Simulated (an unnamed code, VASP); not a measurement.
**AlGa3N4: VASP beside the unnamed code**

File INCAR:

```
SYSTEM = AlGa3N4
PREC = Accurate
ENCUT = 520
EDIFF = 1E-6
ISMEAR = 0
SIGMA = 0.05
LREAL = .FALSE.
LASPH = .TRUE.
NELM = 100
ALGO = Normal
ISIF = 2
LWAVE = .FALSE.
LCHARG = .TRUE.
GGA = CA
LELF = .TRUE.
LVHAR = .TRUE.
NBANDS = 41
```

The input KPOINTS:

```
regular mesh
0
G
  6 6 6
  0 0 0
```

Contents of POSCAR:

```
AlGa3N4
1.0
    4.4849870061      0.0000000000      0.0000000000
    0.0000000000      4.4849870061      0.0000000000
    0.0000000000      0.0000000000      4.4849870061
Al Ga N
1 3 4
Direct
    0.0000000000      0.0000000000      0.0000000000
    0.5000000000      0.5000000000      0.0000000000
    0.5000000000      0.0000000000      0.5000000000
    0.0000000000      0.5000000000      0.5000000000
    0.7548078379      0.7548078379      0.2451921621
    0.7548078379      0.2451921621      0.7548078379
    0.2451921621      0.7548078379      0.7548078379
    0.2451921621      0.2451921621      0.2451921621
```

Input for the unnamed code:

```yaml
crystal:
  lattice:
    - [4.4849870061, 0.0, 0.0]
    - [0.0, 4.4849870061, 0.0]
    - [0.0, 0.0, 4.4849870061]
  atoms:
    - { symbol: Al, position: [0.0, 0.0, 0.0] }
    - { symbol: Ga, position: [0.5, 0.5, 0.0] }
    - { symbol: Ga, position: [0.5, 0.0, 0.5] }
    - { symbol: Ga, position: [0.0, 0.5, 0.5] }
    - { symbol: "N", position: [0.7548078379, 0.7548078379, 0.2451921621] }
    - { symbol: "N", position: [0.7548078379, 0.2451921621, 0.7548078379] }
    - { symbol: "N", position: [0.2451921621, 0.7548078379, 0.7548078379] }
    - { symbol: "N", position: [0.2451921621, 0.2451921621, 0.2451921621] }
basis:
  ecutwfc: 520.0
kpoints:
  mp_grid: { grid: [6, 6, 6] }
hamiltonian:
  xc: lda
  pseudopotentials: { kind: paw, paw: { folder: soft_1 } }
scf:
  occupations: { method: gaussian, width: 0.05 }
output:
  forces: true
  stress: true
  eigenvalues: true
```

Alike in both runs: task single point; functional LDA; k mesh 6 × 6 × 6; occupations gaussian, width 0.05 eV; no spin polarisation.

```csv
,VASP,unnamed code
version,VASP 6.6.1,unnamed code
potentials or method,"VASP PAW LDA potentials, release 64 (Al, Ga_d, N), cutoff 520 eV","scalar-relativistic, plane waves, PAW"
valence electrons in the cell,62,62
```

|  | VASP | unnamed code | unnamed code less VASP |
| --- | --- | --- | --- |
| gap on the k mesh at the Fermi level (eV) | 2.29 | 2.29 | -0.009 |
| least direct gap on the mesh (eV) | 2.29 | 2.29 | -0.009 |
| pressure (GPa) | -6.4 | -7.4 | -0.93 |
| rms of the force components (eV/Å) | 0.009 | 0.002 | -0.0066 |

LDA's correlation is that of Perdew and Zunger in VASP and of Perdew and Wang (1992) in the unnamed code. Atom by atom the forces differ by 0.011 eV/Å (rms over components).

How long it took:

- unnamed code: 4.2 s of wall time on 2 threads of an Arm Neoverse V2, started by `dft run input.yaml --threads 2 --pin off --max-ram 4096MiB --backend cpu --events-out ev --progress --plain --runs-dir out`.

Each run was timed once on a shared host, so it is rough. A run may also have computed things that aren't shown. The unnamed code was a development build.
